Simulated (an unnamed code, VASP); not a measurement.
**Mg2B3 in VASP and in the unnamed code**

```xyz
5
Lattice="1.5123 0.8731 6.9687 -1.5123 0.8731 6.9687 0.0000 -1.7463 6.9687" Properties=species:S:1:pos:R:3 pbc="T T T"
Mg    0.0000    0.0000    8.3792
Mg    0.0000    0.0000   12.5269
B     0.0000    0.0000    0.0000
B     0.0000    0.0000    4.4258
B     0.0000    0.0000   16.4803
```

Change from the starting cell: species swapped into the Bi2Se3 type (R-3m, No. 166).

Alike in both runs: task relaxation of cell and atoms; functional PBE; k mesh 6 × 6 × 6; occupations gaussian, width 0.1 eV; no spin polarisation.

|  | VASP | unnamed code |
| --- | --- | --- |
| version | VASP 6.6.1 | unnamed code |
| potentials or method | VASP PAW PBE potentials, release 64 (Mg, B) | scalar-relativistic, plane waves, PAW |
| plane-wave cutoff (eV) | 600 | 420 |
| valence electrons in the cell | 13 | 29 |

VASP gave:

| Item | Value |
| --- | --- |
| gap on the k mesh at the Fermi level, each at its own relaxed structure (eV) | none |
| relaxed volume (Å³/atom) | 11.41 |
| relaxed length of the cell vector where the two differ most in proportion (Å) | 7.349 |

Problem. Which values does the unnamed code return?

Solution. gap on the k mesh at the Fermi level, each at its own relaxed structure (eV): none; relaxed volume (Å³/atom): 11.43; relaxed length of the cell vector where the two differ most in proportion (Å): 7.355.

A gap of «none» marks a metal or a gap that the smearing closes. VASP's potentials hold 13 valence electrons a cell and the unnamed code's 29, so a difference there can come from the potentials and not from the codes.

The k mesh is coarse, so the values compare programs but aren't converged.

Time and hardware:

|  | VASP | unnamed code |
| --- | --- | --- |
| wall time | not given | 18 s |
| run on | 1 core | 1 thread |
| processor | Intel Xeon 8259CL | Arm Neoverse V2 |
| launch command | `mpirun -np 1 vasp_std > vasp.out` | `dft run input.yaml --threads 1 --pin off --max-ram 2560MiB --backend cpu --events-out ev --progress --plain --runs-dir out` |

Each time is that of a single run on a shared host, so it is rough. The unnamed code's time covers its whole relaxation, of 11 steps. The unnamed code was a development build.
